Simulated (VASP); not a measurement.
A run of VASP 6.6.1 is set up as follows.

POSCAR

```
ZnSe
1.0
    2.8187651083      2.8187651083      0.0000000000
   -2.8187651083      2.8187651083      0.0000000000
    0.0000000000      2.8187651083      2.8489307904
Zn Se
1 1
Direct
    0.0000000000      0.0000000000      0.0000000000
    0.7500000000      0.2500000000      0.5000000000
```

File INCAR.step1:

```
PREC = Accurate ; ENCUT = 520
ISMEAR = 0 ; SIGMA = 0.01
LREAL = False ; LASPH = True
NELM = 100 ; NBANDS = 16
GGA = PE ; ALGO = Normal
EDIFF = 1E-4 ; LWAVE = True
LCHARG = False
```

File INCAR.step2:

```
PREC = Accurate ; ENCUT = 520
EDIFF = 1E-6 ; ISMEAR = 0
SIGMA = 0.01 ; LREAL = False
LASPH = True ; NELM = 100
ALGO = Normal ; ISIF = 2
LWAVE = False ; LCHARG = False
METAGGA = R2SCAN ; LMIXTAU = True
NBANDS = 16 ; ISTART = 1
```

Contents of KPOINTS:

```
regular mesh
0
Gamma
  8 8 8
```

Potentials or basis: VASP PAW PBE potentials, release 64 (Zn, Se).

Run with:

```sh
$ cat potpaw_PBE.64/Zn/POTCAR potpaw_PBE.64/Se/POTCAR > POTCAR
$ cp INCAR.step1 INCAR
$ mpirun -np 1 vasp_std > vasp.out
$ cp INCAR.step2 INCAR
$ mpirun -np 1 vasp_std > vasp.out
```

Task: What does it give for the pressure?

Result: 0.4 GPa.

Task: Predict the band gap on the k mesh.

Result: 1.88 eV.

Stress tensor (GPa, compression positive):
```
0.52 0.00 0.00
0.00 0.52 0.00
0.00 0.00 0.09
```

Caveat: the cell differs from its parent crystal (in-plane strain -0.005, then relaxed in part); the PAW data sets were made with another functional, which shifts forces and pressure a little.

The r2SCAN single point behind this (2 atoms in its input) needed 3.5 min of wall time on one MPI rank of Intel Xeon Platinum 8259CL (Skylake/Cascade Lake). The host was shared with other jobs, which can slow a run.
